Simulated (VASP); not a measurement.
# Ti3Al (P-6m2) in VASP: a series of runs, part 2 of 2

VASP 6.6.1. Earlier steps stand in the parts before.

## 3. Single point, PBE (16.24 Å³/atom)

File INCAR:

```
PREC = Accurate
ENCUT = 520
EDIFF = 1E-6
ISMEAR = 0
SIGMA = 0.15
LREAL = F
LASPH = T
NELM = 60
ALGO = Fast
ISIF = 2
LWAVE = F
LCHARG = F
GGA = PE
NBANDS = 28
```

File KPOINTS:

```
Automatic mesh
0
Gamma
  18 18 6
```

File POSCAR:

```
Ti3Al
1.0
    2.7073538695      0.0000000000      0.0000000000
   -1.3536769347      2.3446372280      0.0000000000
    0.0000000000      0.0000000000     10.2335268912
Ti Al
3 1
Direct
    0.6666666667      0.3333333333      0.0000000000
    0.3333333333      0.6666666667      0.7504575700
    0.3333333333      0.6666666667      0.2495424300
    0.6666666667      0.3333333333      0.5000000000
```

Potentials or basis: VASP PAW PBE potentials, release 64 (Ti_sv, Al).

Launch:

```
$ cat potpaw_PBE.64/Ti_sv/POTCAR potpaw_PBE.64/Al/POTCAR > POTCAR
$ mpirun -np 1 vasp_std > vasp.out
```

OUTCAR:

```text
PREC = Accurate
   ENCUT = 520
   EDIFF = 1E-6
   ISMEAR = 0
   LREAL = F
   LASPH = T
   NELM = 60
   ISIF = 2
   GGA = PE

 ion  position               nearest neighbor table
   1  0.667  0.333  0.000-
   2  0.333  0.667  0.750-   4 3.00   4 3.00   4 3.00
   3  0.333  0.667  0.250-   4 3.00   4 3.00   4 3.00
   4  0.667  0.333  0.500-   2 3.00   3 3.00   2 3.00   3 3.00   2 3.00   3 3.00

  LATTYP: Found a hexagonal cell.
 ALAT       =     2.7073538695
 C/A-ratio  =     3.7799000000

  Lattice vectors:

 A1 = (   2.7073538695,   0.0000000000,   0.0000000000)
 A2 = (  -1.3536769347,   2.3446372280,   0.0000000000)
 A3 = (   0.0000000000,   0.0000000000,  10.2335268912)

Analysis of symmetry for initial positions (statically):
=====================================================================
 Subroutine PRICEL returns:
 Original cell was already a primitive cell.

 Routine SETGRP: Setting up the symmetry group for a
 hexagonal supercell.

 Subroutine GETGRP returns: Found 12 space group operations
 (whereof 12 operations were pure point group operations)
 out of a pool of 24 trial point group operations.

The static configuration has the point symmetry D_3h.

Analysis of symmetry for dynamics (positions and initial velocities):
=====================================================================
 Subroutine PRICEL returns:
 Original cell was already a primitive cell.

 Routine SETGRP: Setting up the symmetry group for a
 hexagonal supercell.

 Subroutine GETGRP returns: Found 12 space group operations
 (whereof 12 operations were pure point group operations)
 out of a pool of 24 trial point group operations.

The dynamic configuration has the point symmetry D_3h.

 Subroutine INISYM returns: Found 12 space group operations
[... 116 lines left out ...]
   ISMEAR =     0;   SIGMA  =   0.15  broadening in eV -4-tet -1-fermi 0-gaus
   EFERMI_NEDOS =   21; number of points for ismear=-14 and -15
   IALGO  =     68    algorithm
   IMIX   =      4    mixing-type and parameters
     AMIX     =   0.40;   BMIX     =  1.00
     AMIX_MAG =   1.60;   BMIX_MAG =  1.00
  volume/ion in A,a.u.               =      16.24       109.59
  Fermi-wavevector in a.u.,A,eV,Ry     =   1.381066  2.609836 25.950972  1.907343
  Thomas-Fermi vector in A             =   2.505885
   LORBIT       =      0    0 simple, 1 ext, 2 COOP (PROOUT), +10 PAW based schemes
   GGA     = PE    functional components
   LHFCALC =     F    Hartree Fock is set to
   AEXX    =    0.0000 exact exchange contribution
   IVDW    =     0    specifies the selected vdW correction
   LEPSILON=     F    determine dielectric tensor
   LRPA    =     F    only Hartree local field effects (RPA)
 non-spin polarized calculation
 RMM-DIIS sequential band-by-band and
 Gauss-broadening in eV      SIGMA  =   0.15
  energy-cutoff  :      520.00
  volume of cell :       64.96
 maximum number of plane-waves:      1776
   NGX = 11   NGY = 11   NGZ = 39

 number of electron      39.0000013 magnetization

 Free energy of the ion-electron system (eV)
  ---------------------------------------------------
  ext. energy  EPLUGINS =         0.00000000
  ---------------------------------------------------
  free energy    TOTEN  =       -27.14057322 eV

  energy without entropy =      -27.08178471  energy(sigma->0) =      -27.11117897

 E-fermi :   8.6446     XC(G=0): -11.4042

 val. band max:        8.6360091279   @ k =   0.2222   0.2222   0.5000
 cond. band min:       8.6467952320   @ k =   0.2778   0.1667   0.1667
 fundamental gap:      0.0107861041
 Fermi energy:         8.6446158849

 k-point     1 :       0.0000    0.0000    0.0000
  band No.  band energies     occupation
      1     -47.9138      2.00000
      2     -47.9046      2.00000
      3     -47.8007      2.00000
      4     -24.3443      2.00000
      5     -24.2029      2.00000
      6     -23.9100      2.00000
[... 733 lines left out ...]
     27      11.6689      0.00000
     28      12.0347      0.00000

 [... further k-points ...]

------------------------ aborting loop because EDIFF is reached ----------------------------------------

  FORCE on cell =-STRESS in cart. coord.  units (eV):
  Direction    XX          YY          ZZ          XY          YZ          ZX
  --------------------------------------------------------------------------------------
  -------------------------------------------------------------------------------------
  Total        5.2586310      5.2586310     -3.2092148      0.0000000      0.0000000      0.0000000
  in kB      129.6991909    129.6991909    -79.1522652      0.0000000      0.0000000      0.0000000
  external PRESSURE =      60.0820389 kB  Pullay stress =       0.0000000 kB

 VOLUME and BASIS-vectors are now :
 -----------------------------------------------------------------------------
  energy-cutoff  :      520.00
  volume of cell :       64.96
      direct lattice vectors                 reciprocal lattice vectors
     2.707353869  0.000000000  0.000000000     0.369364349  0.213252606  0.000000000
    -1.353676935  2.344637228  0.000000000     0.000000000  0.426505213  0.000000000
     0.000000000  0.000000000 10.233526891     0.000000000  0.000000000  0.097718021

 POSITION                                       TOTAL-FORCE (eV/Angst)
 -----------------------------------------------------------------------------------
      1.35368      0.78155      0.00000         0.000000     -0.000000      0.000000
     -0.00000      1.56309      7.67983        -0.000000     -0.000000     -0.593734
     -0.00000      1.56309      2.55370         0.000000      0.000000      0.593734
      1.35368      0.78155      5.11676         0.000000     -0.000000      0.000000
 -----------------------------------------------------------------------------------
    total drift:                               -0.000000      0.000000     -0.000000

  FREE ENERGIE OF THE ION-ELECTRON SYSTEM (eV)
  ---------------------------------------------------
  free  energy   TOTEN  =       -27.1405732248 eV

  energy  without entropy=      -27.0817847085  energy(sigma->0) =      -27.11117897
```

OSZICAR:

```text
N       E                     dE             d eps       ncg     rms          rms(c)
DAV:   1     0.475348991636E+03    0.47535E+03   -0.19541E+04  8288   0.164E+03
DAV:   2     0.284518450188E+02   -0.44690E+03   -0.43845E+03  8408   0.501E+02
DAV:   3    -0.240794254536E+02   -0.52531E+02   -0.50910E+02 14192   0.144E+02
[... 29 lines left out ...]
RMM:  33    -0.271405683435E+02   -0.21443E-05   -0.23987E-05  9672   0.183E-02    0.172E-02
RMM:  34    -0.271405700835E+02   -0.17400E-05   -0.20194E-05  9254   0.166E-02    0.175E-02
RMM:  35    -0.271405714022E+02   -0.13187E-05   -0.15581E-05  8984   0.151E-02    0.177E-02
RMM:  36    -0.271405726198E+02   -0.12176E-05   -0.13170E-05  9066   0.140E-02    0.184E-02
RMM:  37    -0.271405732248E+02   -0.60496E-06   -0.98386E-06  9196   0.130E-02
   1 F= -.27140573E+02 E0= -.27111179E+02  d E =-.587885E-01
```

stdout:

```text
POSCAR found type information on POSCAR TiAl
 POSCAR found :  2 types and       4 ions
 scaLAPACK will be used
 LDA part: xc-table for (Slater+PW92), standard interpolation
 POSCAR, INCAR and KPOINTS ok, starting setup
 FFT: planning ... GRIDC
 FFT: planning ... GRID_SOFT
 FFT: planning ... GRID
 WAVECAR not read
 entering main loop
WARNING in EDDRMM: call to ZHEGV failed, returncode =   8  4     11
WARNING in EDDRMM: call to ZHEGV failed, returncode =   8  4     15
WARNING in EDDRMM: call to ZHEGV failed, returncode =   8  4      4
WARNING in EDDRMM: call to ZHEGV failed, returncode =   8  4     26
WARNING in EDDRMM: call to ZHEGV failed, returncode =   8  4     14
WARNING in EDDRMM: call to ZHEGV failed, returncode =   8  4     26
WARNING in EDDRMM: call to ZHEGV failed, returncode =   8  4      7
WARNING in EDDRMM: call to ZHEGV failed, returncode =   6  3     26
WARNING in EDDRMM: call to ZHEGV failed, returncode =   8  4     11
WARNING in EDDRMM: call to ZHEGV failed, returncode =   6  3     25
```

Wall time 22 min (1 thread of Intel Xeon 8259CL, shared host); peak memory 0.34 GiB.

Results:

```yaml
Free_energy: -27.1406 eV
Pressure: 6.0 GPa
Largest_force: 0.594 eV/Å
Band_gap_on_the_k_mesh: zero (an odd number of electrons rules out a gap without spin polarisation)
```

Forces on the atoms (eV/Å):
```
Ti   0.000  0.000  0.000
Ti   0.000  0.000 -0.594
Ti   0.000  0.000  0.594
Al   0.000  0.000  0.000
```

Caveat: the stress differs along the axes, from -8 to 13 GPa.

## 4. Single point, PBE (16.24 Å³/atom)

File INCAR:

```
ALGO = Fast
EDIFF = 1E-7
ENCUT = 520
GGA = PE
ISIF = 2
ISMEAR = 0
LASPH = T
LCHARG = F
LREAL = F
LWAVE = F
NBANDS = 28
NELM = 80
PREC = Accurate
SIGMA = 0.15
```

File KPOINTS:

```
k-points
0
Gamma
  18 18 6
```

File POSCAR:

```
Ti3Al
1.0
    2.8766705320      0.0000000000      0.0000000000
   -1.4383352660      2.4912697590      0.0000000000
    0.0000000000      0.0000000000      9.0643180444
Ti Al
3 1
Direct
    0.6666666667      0.3333333333      0.0000000000
    0.3333333333      0.6666666667      0.7504575700
    0.3333333333      0.6666666667      0.2495424300
    0.6666666667      0.3333333333      0.5000000000
```

Launch:

```
$ cat potpaw_PBE.64/Ti_sv/POTCAR potpaw_PBE.64/Al/POTCAR > POTCAR
$ mpirun -np 1 vasp_std > vasp.out
```

Wall time 42 min (1 thread of Intel Xeon 8259CL, shared host); peak memory 0.36 GiB.

Results (log left out):

```
Free energy            : -27.7211 eV
Pressure               : 6.4 GPa
Largest force          : 0.028 eV/Å
Band gap on the k mesh : zero (an odd number of electrons rules out a gap without spin polarisation)
```

Forces on the atoms (eV/Å):
```
Ti   0.000  0.000  0.000
Ti   0.000  0.000 -0.028
Ti   0.000  0.000  0.028
Al   0.000  0.000  0.000
```

Stress tensor (GPa, compression positive):
```
6.20 0.00 0.00
0.00 6.20 0.00
0.00 0.00 6.95
```

Levels at points of the mesh, in eV from the Fermi level:
```
           k point  band 17  band 18  band 19  band 20  band 21  band 22  band 23  band 24
(0.00, 0.00, 0.00)    -0.75     0.56     0.78     0.87     0.87     0.97     0.97     1.30
(0.50, 0.00, 0.00)    -1.52    -1.29    -0.66    -0.34     0.95     1.10     1.23     1.85
(0.00, 0.00, 0.50)    -1.04     0.50     0.82     0.87     0.87     0.96     0.96     1.31
(0.50, 0.00, 0.50)    -1.59    -1.27    -0.98     0.03     0.91     0.97     1.14     1.98
```

Caveat: the cell stands under pressure.

## 5. Single point, PBE (16.24 Å³/atom)

File INCAR:

```
SYSTEM = Ti3Al
ALGO     = Fast           ! electronic algorithm
EDIFF    = 1E-6           ! SCF threshold, eV
ENCUT    = 520            ! plane-wave cutoff, eV
GGA      = PE             ! functional
ISIF     = 2              ! what is computed and relaxed
ISMEAR   = 0              ! smearing method
LASPH    = .True.         ! aspherical terms in the spheres
LCHARG   = .False.        ! write CHGCAR
LREAL    = .False.        ! projectors in reciprocal space
LWAVE    = .False.        ! write WAVECAR
NBANDS   = 28             ! bands
NELM     = 60             ! most SCF steps
PREC     = Accurate       ! precision mode
SIGMA    = 0.15           ! smearing width, eV
```

File KPOINTS:

```
k-points
0
Gamma
  18 18 6
  0 0 0
```

File POSCAR:

```
Ti3Al
1.0
    2.9953794734      0.0000000000      0.0000000000
   -1.4976897367      2.5940747179      0.0000000000
    0.0000000000      0.0000000000      8.3601041102
Ti Al
3 1
Direct
    0.6666666667      0.3333333333      0.0000000000
    0.3333333333      0.6666666667      0.7504575700
    0.3333333333      0.6666666667      0.2495424300
    0.6666666667      0.3333333333      0.5000000000
```

Potentials or basis: VASP PAW PBE potentials, release 64 (Ti_sv, Al).

Launch:

```
$ cat potpaw_PBE.64/Ti_sv/POTCAR potpaw_PBE.64/Al/POTCAR > POTCAR
$ mpirun -np 1 vasp_std > vasp.out
```

OUTCAR:

```text
SYSTEM = Ti3Al
   EDIFF = 1E-6
   ENCUT = 520
   GGA = PE
   ISIF = 2
   ISMEAR = 0
   LASPH = .True.
   LREAL = .False.
   NELM = 60
   PREC = Accurate

 ion  position               nearest neighbor table
   1  0.667  0.333  0.000-   2 2.71   3 2.71   2 2.71   3 2.71   2 2.71   3 2.71
   2  0.333  0.667  0.750-   1 2.71   1 2.71   1 2.71   4 2.72   4 2.72   4 2.72
   3  0.333  0.667  0.250-   1 2.71   1 2.71   1 2.71   4 2.72   4 2.72   4 2.72
   4  0.667  0.333  0.500-   2 2.72   3 2.72   2 2.72   3 2.72   2 2.72   3 2.72

  LATTYP: Found a hexagonal cell.
 ALAT       =     2.9953794734
 C/A-ratio  =     2.7910000000

  Lattice vectors:

 A1 = (   2.9953794734,   0.0000000000,   0.0000000000)
 A2 = (  -1.4976897367,   2.5940747179,   0.0000000000)
 A3 = (   0.0000000000,   0.0000000000,   8.3601041102)

Analysis of symmetry for initial positions (statically):
=====================================================================
 Subroutine PRICEL returns:
 Original cell was already a primitive cell.

 Routine SETGRP: Setting up the symmetry group for a
 hexagonal supercell.

[... 171 lines left out ...]

 E-fermi :   8.4888     XC(G=0): -11.4240

 val. band max:        8.4864283264   @ k =   0.1111   0.0556   0.3333
 cond. band min:       8.4890704316   @ k =   0.2222   0.0000   0.0000
 fundamental gap:      0.0026421053
 Fermi energy:         8.4887851373

 k-point     1 :       0.0000    0.0000    0.0000
  band No.  band energies     occupation
      1     -48.1608      2.00000
      2     -48.0509      2.00000
      3     -47.9674      2.00000
      4     -24.7819      2.00000
      5     -24.4083      2.00000
      6     -24.1595      2.00000
[... 733 lines left out ...]
     27      11.6965      0.00000
     28      12.0566      0.00000

 [... further k-points ...]

------------------------ aborting loop because EDIFF is reached ----------------------------------------

  FORCE on cell =-STRESS in cart. coord.  units (eV):
  Direction    XX          YY          ZZ          XY          YZ          ZX
  --------------------------------------------------------------------------------------
  -------------------------------------------------------------------------------------
  Total        0.6719282      0.6719282      8.4502946      0.0000000      0.0000000      0.0000000
  in kB       16.5724785     16.5724785    208.4185729      0.0000000      0.0000000      0.0000000
  external PRESSURE =      80.5211766 kB  Pullay stress =       0.0000000 kB

 VOLUME and BASIS-vectors are now :
 -----------------------------------------------------------------------------
  energy-cutoff  :      520.00
  volume of cell :       64.96
      direct lattice vectors                 reciprocal lattice vectors
     2.995379473  0.000000000  0.000000000     0.333847517  0.192746954  0.000000000
    -1.497689737  2.594074718  0.000000000     0.000000000  0.385493908  0.000000000
     0.000000000  0.000000000  8.360104110     0.000000000  0.000000000  0.119615735

 POSITION                                       TOTAL-FORCE (eV/Angst)
 -----------------------------------------------------------------------------------
      1.49769      0.86469      0.00000         0.000000      0.000000      0.000000
     -0.00000      1.72938      6.27390         0.000000     -0.000000      0.048929
     -0.00000      1.72938      2.08620         0.000000      0.000000     -0.048929
      1.49769      0.86469      4.18005        -0.000000      0.000000      0.000000
 -----------------------------------------------------------------------------------
    total drift:                                0.000000     -0.000000      0.000000

  FREE ENERGIE OF THE ION-ELECTRON SYSTEM (eV)
  ---------------------------------------------------
  free  energy   TOTEN  =       -27.3648268622 eV

  energy  without entropy=      -27.3244177888  energy(sigma->0) =      -27.34462233
```

OSZICAR:

```text
N       E                     dE             d eps       ncg     rms          rms(c)
DAV:   1     0.476947112302E+03    0.47695E+03   -0.19494E+04  8296   0.164E+03
DAV:   2     0.277840795619E+02   -0.44916E+03   -0.44051E+03  8356   0.503E+02
DAV:   3    -0.250742314961E+02   -0.52858E+02   -0.51431E+02 14196   0.145E+02
[... 37 lines left out ...]
RMM:  41    -0.273648253828E+02    0.23901E-06   -0.17398E-05 11574   0.209E-02    0.250E-02
RMM:  42    -0.273648258114E+02   -0.42856E-06   -0.14965E-05  9453   0.171E-02    0.194E-02
RMM:  43    -0.273648262115E+02   -0.40019E-06   -0.11493E-05  9523   0.155E-02    0.159E-02
RMM:  44    -0.273648265293E+02   -0.31780E-06   -0.10895E-05  9376   0.140E-02    0.125E-02
RMM:  45    -0.273648268622E+02   -0.33289E-06   -0.90861E-06  9073   0.134E-02
   1 F= -.27364827E+02 E0= -.27344622E+02  d E =-.404091E-01
```

Run time: 16 min. Hardware: 1 thread of Intel Xeon Platinum 8259CL at 2.50GHz (Skylake/Cascade Lake), shared host; peak memory 0.35 GiB.

What came out:

| Item | Value |
| --- | --- |
| Free energy | -27.3648 eV |
| Pressure | 8.1 GPa |
| Largest force | 0.049 eV/Å |
| Band gap on the k mesh | zero (an odd number of electrons rules out a gap without spin polarisation) |

Forces in eV/Å, atoms in the order of the input:
```
Ti   0.000  0.000  0.000
Ti   0.000  0.000  0.049
Ti   0.000  0.000 -0.049
Al   0.000  0.000  0.000
```

Caveat: the stress differs along the axes, from 2 to 21 GPa.

## 6. Overview

| cell | further INCAR settings | gap on the mesh (eV) | pressure (GPa) | largest force (eV/Å) |
| --- | --- | --- | --- | --- |
| a = 3.057, b = 3.057, c = 8.029 Å, angles 90.0, 90.0, 120.0°, 4 atoms | ALGO = Fast; EDIFF = 1e-06; NBANDS = 28 | none | 9.1 | 0.01 |
| a = 2.707, b = 2.707, c = 10.234 Å, angles 90.0, 90.0, 120.0°, 4 atoms | ALGO = Fast; EDIFF = 1e-06; NBANDS = 28 | none | 6.0 | 0.59 |
| a = 2.877, b = 2.877, c = 9.064 Å, angles 90.0, 90.0, 120.0°, 4 atoms | ALGO = Fast; EDIFF = 1e-07; NBANDS = 28 | none | 6.4 | 0.03 |
| a = 2.995, b = 2.995, c = 8.360 Å, angles 90.0, 90.0, 120.0°, 4 atoms | ALGO = Fast; EDIFF = 1e-06; NBANDS = 28 | none | 8.1 | 0.05 |

Alike in all rows: task single point; level PBE; potentials or basis VASP PAW PBE potentials, release 64 (Ti_sv, Al); no spin polarisation; k mesh 18 × 18 × 6; cutoff (eV) 520; smearing gaussian 0.15 eV.

Caveats: the stress differs along the axes, from 1 to 25 GPa (at least some runs); the stress differs along the axes, from -8 to 13 GPa (at least some runs); the cell stands under pressure (at least some runs); the stress differs along the axes, from 2 to 21 GPa (at least some runs).

Total energies depend on the potentials used, so only differences within one code and one set of settings carry meaning.
